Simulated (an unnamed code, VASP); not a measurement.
## YPdF5: VASP beside the unnamed code

```xyz
7
Lattice="-3.1642 3.1642 2.9671 3.1642 -3.1642 2.9671 3.1642 3.1642 -2.9671" Properties=species:S:1:pos:R:3 pbc="T T T"
Y     3.1642    0.0000    1.4836
Pd    0.0000    3.1642    1.4836
F     0.8802    0.8802    0.0000
F     2.2839    2.2839    2.9671
F    -2.2839    2.2839    2.9671
F     2.2839   -2.2839    2.9671
F     0.0000    0.0000    0.0000
```

Alike in both runs: task relaxation of cell and atoms; functional PBE; k mesh 4 × 4 × 4; occupations gaussian, width 0.1 eV; no spin polarisation.

|  | VASP | unnamed code |
| --- | --- | --- |
| version | VASP 6.6.1 | unnamed code |
| potentials or method | VASP PAW PBE potentials, release 64 (Y_sv, Pd, F) | scalar-relativistic, plane waves, PAW |
| plane-wave cutoff (eV) | 600 | 420 |
| valence electrons in the cell | 56 | 64 |

The unnamed code gave:

- gap on the k mesh at the Fermi level, each at its own relaxed structure (eV): none
- relaxed volume (Å³/atom): 12.47
- relaxed length of the cell vector where the two differ most in proportion (Å): 4.841

Estimate VASP's values.

gap on the k mesh at the Fermi level, each at its own relaxed structure (eV): none; relaxed volume (Å³/atom): 12.43; relaxed length of the cell vector where the two differ most in proportion (Å): 4.835.

A gap of «none» marks a metal or a gap that the smearing closes. VASP's potentials hold 56 valence electrons a cell and the unnamed code's 64, so a difference there can come from the potentials and not from the codes.

The k mesh is coarse, so the values compare programs but aren't converged. Noted on VASP's run: the standard files for N, O and F lose accuracy on very short bonds; the volume moved by over 15 %.

How long it took:

|  | VASP | unnamed code |
| --- | --- | --- |
| wall time | not given | 55 s |
| run on | 1 core | 1 thread |
| processor | Intel Xeon Platinum 8259CL (Skylake/Cascade Lake) | AMD EPYC 7B13 (Zen 3) |
| launch command | `mpirun -np 1 vasp_std > vasp.out` | `dft run input.yaml --threads 1 --pin off --max-ram 2560MiB --backend cpu --events-out ev --progress --plain --runs-dir out` |

Each run was timed once on a shared host, so it is rough. The unnamed code's time covers its whole relaxation, of 12 steps. The unnamed code was a development build.
